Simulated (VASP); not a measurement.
A run of VASP 6.6.1 is set up as follows.

The input INCAR:

```
PREC     = Accurate       # precision mode
ENCUT    = 630            # plane-wave cutoff, eV
EDIFF    = 1E-6           # SCF threshold, eV
ISMEAR   = 0              # smearing method
SIGMA    = 0.1            # smearing width, eV
LREAL    = False          # projectors in reciprocal space
LASPH    = True           # aspherical terms in the spheres
NELM     = 120            # most SCF steps
ALGO     = Normal         # electronic algorithm
ISIF     = 2              # what is computed and relaxed
LWAVE    = False          # write WAVECAR
LCHARG   = False          # write CHGCAR
GGA      = PE             # functional
NBANDS   = 22             # bands
GGA_COMPAT= False
```

KPOINTS

```
regular mesh
0
Gamma
  1 1 1
```

Contents of POSCAR:

```
Al3Pd
1.0
    4.0261111134     -0.0217623859     -0.0221883929
   -0.0217623859      3.9215980308      0.0236666339
   -0.0221883929      0.0236666339      3.9853406024
Al Pd
3 1
Direct
   -0.0134905822      0.5110067534      0.5066749913
    0.5104671937      0.0047700051      0.4980923938
    0.4691234100      0.5057713553      0.0056699637
    0.0094450547     -0.0011650214      0.0071644243
```

Potentials or basis: VASP PAW PBE potentials, release 64 (Al, Pd_sv_GW).

The run is started by

```sh
$ cat potpaw_PBE.64/Al/POTCAR potpaw_PBE.64/Pd_sv_GW/POTCAR > POTCAR
$ mpirun -np 1 vasp_gam > vasp.out
```

Problem. Estimate the largest force.

Solution. 0.576 eV/Å.

Problem. Predict the band gap on the k mesh.

Solution. Zero (an odd number of electrons rules out a gap without spin polarisation).

Stress tensor (GPa, compression positive):
```
 -7.70   1.31   1.51
  1.31 -14.72  -1.62
  1.51  -1.62 -13.96
```

Caveat: the k points lie up to 1.60 Å⁻¹ apart, too coarse for converged energies and pressures of a metal.

Timing: the PBE single point behind this (4 atoms in its input) took 11 s of wall time on one MPI rank of AMD EPYC 7R43 (Zen 3). The host was shared with other jobs, which can slow a run.
